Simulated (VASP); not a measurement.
Wanted: the native input for a VASP 6.6.1 run.

* Task: single point
* Functional: PBEsol
* Potentials or basis: VASP PAW PBE potentials, release 64 (Sc_sv)
* Cutoff: 520 eV
* k mesh: 18 × 18 × 18
* Occupations: gaussian, width 0.15 eV
* Spin: no spin polarisation
* Dipole correction: no
* Further INCAR settings: ALGO = Normal; EDIFF = 1e-06; NBANDS = 12

The structure of Sc lies in POSCAR:

```
Sc
1.0
    0.0000000000      2.3840250000      2.1569750000
    2.3840250000      0.0000000000      2.1569750000
    2.3840250000      2.3840250000      0.0000000000
Sc
1
Direct
    0.0000000000      0.0000000000      0.0000000000
```

This cell differs from its parent crystal: strain +0.050 along x and y, -0.050 along z.

The input as run:

INCAR

```
PREC     = Accurate       # precision mode
ENCUT    = 520            # plane-wave cutoff, eV
EDIFF    = 1E-6           # SCF threshold, eV
ISMEAR   = 0              # smearing method
SIGMA    = 0.15           # smearing width, eV
LREAL    = False          # projectors in reciprocal space
LASPH    = True           # aspherical terms in the spheres
NELM     = 100            # most SCF steps
ALGO     = Normal         # electronic algorithm
ISIF     = 2              # what is computed and relaxed
LWAVE    = False          # write WAVECAR
LCHARG   = False          # write CHGCAR
GGA      = PS             # functional
NBANDS   = 12             # bands
```

KPOINTS

```
regular mesh
0
Gamma
  18 18 18
```

Potentials or basis: VASP PAW PBE potentials, release 64 (Sc_sv).

Launch:

```sh
$ cat potpaw_PBE.64/Sc_sv/POTCAR > POTCAR
$ mpirun -np 1 vasp_std > vasp.out
```

Results of the run:

* Pressure: -1.9 GPa
* Band gap on the k mesh: zero (an odd number of electrons rules out a gap without spin polarisation)

Caveat: the cell differs from its parent crystal (strain +0.050 along x and y, -0.050 along z); the PAW data sets were made with another functional, which shifts forces and pressure a little.

Wall time 96 s on 1 thread of AMD EPYC 7R13 Processor (Zen 3), with other jobs on the host, peak memory 0.21 GiB.
